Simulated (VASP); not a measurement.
# InP (I-4m2) in VASP: notebook, part 3 of 3

VASP 6.6.1. Earlier steps stand in the parts before.

**4. Single point, r2SCAN, non-collinear spin, zero start, spin-orbit coupling (uniaxial z strain +4.0%)**

POSCAR

```
InP
1.0
    0.0000000000      2.9537876348      3.0719391402
    2.9537876348      0.0000000000      3.0719391402
    2.9537876348      2.9537876348      0.0000000000
In P
1 1
Direct
    0.0000000000      0.0000000000      0.0000000000
    0.2500000000      0.2500000000      0.2500000000
```

INCAR.step1

```
SYSTEM = InP
PREC     = Accurate       ! precision mode
ENCUT    = 520            ! plane-wave cutoff, eV
ISMEAR   = -1             ! smearing method
SIGMA    = 0.02           ! smearing width, eV
LREAL    = .FALSE.        ! projectors in reciprocal space
LASPH    = .TRUE.         ! aspherical terms in the spheres
NELM     = 150            ! most SCF steps
MAGMOM   = 0 0 0 0 0 0    ! initial moments
LSORBIT  = .TRUE.         ! spin-orbit coupling
GGA_COMPAT= .FALSE.      
NBANDS   = 30             ! bands
GGA      = PE             ! functional
ALGO     = Normal         ! electronic algorithm
EDIFF    = 1E-4           ! SCF threshold, eV
LWAVE    = .TRUE.         ! write WAVECAR
LCHARG   = .FALSE.        ! write CHGCAR
```

INCAR.step2

```
SYSTEM = InP
PREC     = Accurate       ! precision mode
ENCUT    = 520            ! plane-wave cutoff, eV
EDIFF    = 1E-6           ! SCF threshold, eV
ISMEAR   = -1             ! smearing method
SIGMA    = 0.02           ! smearing width, eV
LREAL    = .FALSE.        ! projectors in reciprocal space
LASPH    = .TRUE.         ! aspherical terms in the spheres
NELM     = 150            ! most SCF steps
ALGO     = Normal         ! electronic algorithm
ISIF     = 2              ! what is computed and relaxed
LWAVE    = .FALSE.        ! write WAVECAR
LCHARG   = .TRUE.         ! write CHGCAR
MAGMOM   = 0 0 0 0 0 0    ! initial moments
LORBIT   = 11             ! projections on sites
LSORBIT  = .TRUE.         ! spin-orbit coupling
GGA_COMPAT= .FALSE.      
LORBMOM  = .TRUE.       
METAGGA  = R2SCAN         ! meta-GGA
LMIXTAU  = .TRUE.       
LVHAR    = .TRUE.       
NBANDS   = 30             ! bands
ISTART   = 1
```

KPOINTS

```
Automatic mesh
0
G
  8 8 8
  0 0 0
```

Potentials or basis: VASP PAW PBE potentials, release 64 (In_d, P).

The run is started by

```
cat potpaw_PBE.64/In_d/POTCAR potpaw_PBE.64/P/POTCAR > POTCAR
cp INCAR.step1 INCAR
mpirun -np 1 vasp_ncl > vasp.out
cp INCAR.step2 INCAR
mpirun -np 1 vasp_ncl > vasp.out
```

OUTCAR:

```text
SYSTEM = InP
   PREC = Accurate
   ENCUT = 520
   EDIFF = 1E-6
   ISMEAR = -1
   LREAL = .FALSE.
   LASPH = .TRUE.
   NELM = 150
   ISIF = 2
   LORBIT = 11
   LSORBIT = .TRUE.
   METAGGA = R2SCAN
   ISTART = 1

 ion  position               nearest neighbor table
   1  0.000  0.000  0.000-   2 2.59   2 2.59   2 2.59   2 2.59
   2  0.250  0.250  0.250-   1 2.59   1 2.59   1 2.59   1 2.59

  LATTYP: Found a body centered tetragonal cell.
 ALAT       =     4.1772865335
 C/A-ratio  =     1.4707821049

  Lattice vectors:

 A1 = (  -2.9537876348,   0.0000000000,   3.0719391402)
 A2 = (   2.9537876348,   0.0000000000,   3.0719391402)
 A3 = (   0.0000000000,   2.9537876348,  -3.0719391402)

Analysis of symmetry for initial positions (statically):
=====================================================================
 Subroutine PRICEL returns:
 Original cell was already a primitive cell.

 Routine SETGRP: Setting up the symmetry group for a
 body centered tetragonal supercell.

 Subroutine GETGRP returns: Found  8 space group operations
 (whereof  8 operations were pure point group operations)
 out of a pool of 16 trial point group operations.

The static configuration has the point symmetry D_2d.

Analysis of symmetry for dynamics (positions and initial velocities):
=====================================================================
 Subroutine PRICEL returns:
 Original cell was already a primitive cell.

 Routine SETGRP: Setting up the symmetry group for a
 body centered tetragonal supercell.

 Subroutine GETGRP returns: Found  8 space group operations
 (whereof  8 operations were pure point group operations)
 out of a pool of 16 trial point group operations.

The dynamic configuration has the point symmetry D_2d.

Analysis of structural, dynamic, and magnetic symmetry:
=====================================================================
 Subroutine PRICEL returns:
 Original cell was already a primitive cell.

 Routine SETGRP: Setting up the symmetry group for a
 body centered tetragonal supercell.

 Subroutine GETGRP returns: Found  8 space group operations
 (whereof  8 operations were pure point group operations)
 out of a pool of 16 trial point group operations.

The overall configuration has the point symmetry D_2d.

 Subroutine INISYM returns: Found  8 space group operations
 (whereof  8 operations are pure point group operations),
 and found     1 'primitive' translations

----------------------------------------------------------------------------------------

                                     Primitive cell

  volume of cell :      53.6045

  direct lattice vectors                    reciprocal lattice vectors
     0.000000000  2.953787635  3.071939140    -0.169274187  0.169274187  0.162763641
     2.953787635  0.000000000  3.071939140     0.169274187 -0.169274187  0.162763641
     2.953787635  2.953787635  0.000000000     0.169274187  0.169274187 -0.162763641

  length of vectors
     4.261651261  4.261651261  4.177286534     0.289481439  0.289481439  0.289481439

  position of ions in fractional coordinates (direct lattice)
[... 931 lines left out ...]
  Direction    XX          YY          ZZ          XY          YZ          ZX
  --------------------------------------------------------------------------------------
  -------------------------------------------------------------------------------------
  Total       -0.6805971     -0.6805971     -1.3261913      0.0000000      0.0000000     -0.0000000
  in kB      -20.3422767    -20.3422767    -39.6383559      0.0000000      0.0000000     -0.0000000
  external PRESSURE =     -26.7743031 kB  Pullay stress =       0.0000000 kB

 VOLUME and BASIS-vectors are now :
 -----------------------------------------------------------------------------
  energy-cutoff  :      520.00
  volume of cell :       53.60
      direct lattice vectors                 reciprocal lattice vectors
     0.000000000  2.953787635  3.071939140    -0.169274187  0.169274187  0.162763641
     2.953787635  0.000000000  3.071939140     0.169274187 -0.169274187  0.162763641
     2.953787635  2.953787635  0.000000000     0.169274187  0.169274187 -0.162763641

 POSITION                                       TOTAL-FORCE (eV/Angst)
 -----------------------------------------------------------------------------------
      0.00000      0.00000      0.00000        -0.000000     -0.000000      0.000000
      1.47689      1.47689      1.53597         0.000000      0.000000      0.000000
 -----------------------------------------------------------------------------------
    total drift:                               -0.000000     -0.000000     -0.000000

  FREE ENERGIE OF THE ION-ELECTRON SYSTEM (eV)
  ---------------------------------------------------
  free  energy   TOTEN  =       -32.3052020302 eV

  energy  without entropy=      -32.3052020301  energy(sigma->0) =      -32.30520203

 orbital moment (x)

 # of ion     p       d       tot
 ----------------------------------------
  1        -0.000   0.000  -0.000
  2        -0.000   0.000  -0.000
 ----------------------------------------
           -0.000   0.000  -0.000

 orbital moment (y)

 # of ion     p       d       tot
 ----------------------------------------
  1         0.000   0.000   0.000
  2         0.000   0.000   0.000
 ----------------------------------------
            0.000   0.000   0.000

 orbital moment (z)

 # of ion     p       d       tot
 ----------------------------------------
  1         0.000   0.000   0.000
  2         0.000   0.000   0.000
 ----------------------------------------
            0.000   0.000   0.000

 Spin-Orbit-Coupling matrix elements

 Ion:    1  E_soc:     -0.0660709
 l=   1
     0.0000000    -0.0047578    -0.0047390
    -0.0047578     0.0000000    -0.0047578
    -0.0047390    -0.0047578     0.0000000
 l=   2
     0.0000000    -0.0012789     0.0000000    -0.0012789    -0.0049813
    -0.0012789     0.0000000    -0.0037355    -0.0012814    -0.0012447
     0.0000000    -0.0037355     0.0000000    -0.0037355     0.0000000
    -0.0012789    -0.0012814    -0.0037355     0.0000000    -0.0012447
    -0.0049813    -0.0012447     0.0000000    -0.0012447     0.0000000
 l=   3
     0.0000000     0.0000000     0.0000000     0.0000000     0.0000000     0.0000000     0.0000000
     0.0000000     0.0000000     0.0000000     0.0000000     0.0000000     0.0000000     0.0000000
     0.0000000     0.0000000     0.0000000     0.0000000     0.0000000     0.0000000     0.0000000
     0.0000000     0.0000000     0.0000000     0.0000000     0.0000000     0.0000000     0.0000000
     0.0000000     0.0000000     0.0000000     0.0000000     0.0000000     0.0000000     0.0000000
     0.0000000     0.0000000     0.0000000     0.0000000     0.0000000     0.0000000     0.0000000
     0.0000000     0.0000000     0.0000000     0.0000000     0.0000000     0.0000000     0.0000000

 Ion:    2  E_soc:     -0.0010434
 l=   1
     0.0000000    -0.0001723    -0.0001770
    -0.0001723     0.0000000    -0.0001723
    -0.0001770    -0.0001723     0.0000000
 l=   2
     0.0000000     0.0000000     0.0000000     0.0000000     0.0000000
     0.0000000     0.0000000     0.0000000     0.0000000     0.0000000
     0.0000000     0.0000000     0.0000000     0.0000000     0.0000000
     0.0000000     0.0000000     0.0000000     0.0000000     0.0000000
     0.0000000     0.0000000     0.0000000     0.0000000     0.0000000
 l=   3
     0.0000000     0.0000000     0.0000000     0.0000000     0.0000000     0.0000000     0.0000000
     0.0000000     0.0000000     0.0000000     0.0000000     0.0000000     0.0000000     0.0000000
     0.0000000     0.0000000     0.0000000     0.0000000     0.0000000     0.0000000     0.0000000
     0.0000000     0.0000000     0.0000000     0.0000000     0.0000000     0.0000000     0.0000000
     0.0000000     0.0000000     0.0000000     0.0000000     0.0000000     0.0000000     0.0000000
     0.0000000     0.0000000     0.0000000     0.0000000     0.0000000     0.0000000     0.0000000
     0.0000000     0.0000000     0.0000000     0.0000000     0.0000000     0.0000000     0.0000000

 total charge

# of ion       s       p       d       tot
------------------------------------------
    1        0.814   0.739   9.894  11.447
    2        1.021   1.479   0.000   2.500
--------------------------------------------------
tot          1.835   2.218   9.894  13.947

 magnetization (x)

# of ion       s       p       d       tot
------------------------------------------
    1        0.000   0.000   0.000   0.000
    2        0.000  -0.000   0.000  -0.000
--------------------------------------------------
tot          0.000   0.000   0.000   0.000

 magnetization (y)

# of ion       s       p       d       tot
------------------------------------------
    1       -0.000  -0.000   0.000  -0.000
    2        0.000   0.000   0.000   0.000
--------------------------------------------------
tot         -0.000  -0.000   0.000  -0.000

 magnetization (z)

# of ion       s       p       d       tot
------------------------------------------
    1       -0.000   0.000   0.000   0.000
    2        0.000  -0.000   0.000  -0.000
--------------------------------------------------
tot          0.000  -0.000   0.000   0.000
```

Wall time 25 min (1 thread of Oxide Virtual Turin-like, shared host); peak memory 0.45 GiB.

Results:

```
Free energy                                           : -32.3052 eV
Pressure                                              : -2.7 GPa
Net moment                                            : 0.00 μB per cell
Valence electrons inside the program's atomic spheres : In 11.45; P 2.50
```

Moments on the atoms (μB; x, y, z):
```
In  0.00 0.00 0.00
P   0.00 0.00 0.00
```

Caveat: the cell differs from its parent crystal (uniaxial z strain +4.0%); the PAW data sets were made with another functional, which shifts forces and pressure a little.

**5. The runs side by side**

```csv
level,spin,cell,k mesh,smearing,grid for exact exchange (PRECFOCK),share of exact exchange,screening parameter,pressure (GPa),moment (μB)
HSE06,off,"a = 4.262, b = 4.262, c = 4.177 Å, angles 60.7, 60.7, 58.7°, 2 atoms",6 × 6 × 6,gaussian 0.01 eV,Normal,0.25,0.2079 1/Å,-2.8,-
r2SCAN,"non-collinear, zero start, SOC","a = 4.240, b = 4.240, c = 4.177 Å, angles 60.5, 60.5, 59.0°, 2 atoms",8 × 8 × 8,fermi-dirac 0.02 eV,-,-,-,-2.1,0.00
r2SCAN,"non-collinear, zero start, SOC","a = 4.262, b = 4.262, c = 4.177 Å, angles 60.7, 60.7, 58.7°, 2 atoms",8 × 8 × 8,fermi-dirac 0.02 eV,-,-,-,-2.7,0.00
```

Alike in all rows: task single point; potentials or basis VASP PAW PBE potentials, release 64 (In_d, P); cutoff (eV) 520.

Caveats: the PAW data sets were made with another functional, which shifts forces and pressure a little.

Absolute energies hang on the potentials; compare differences alone.
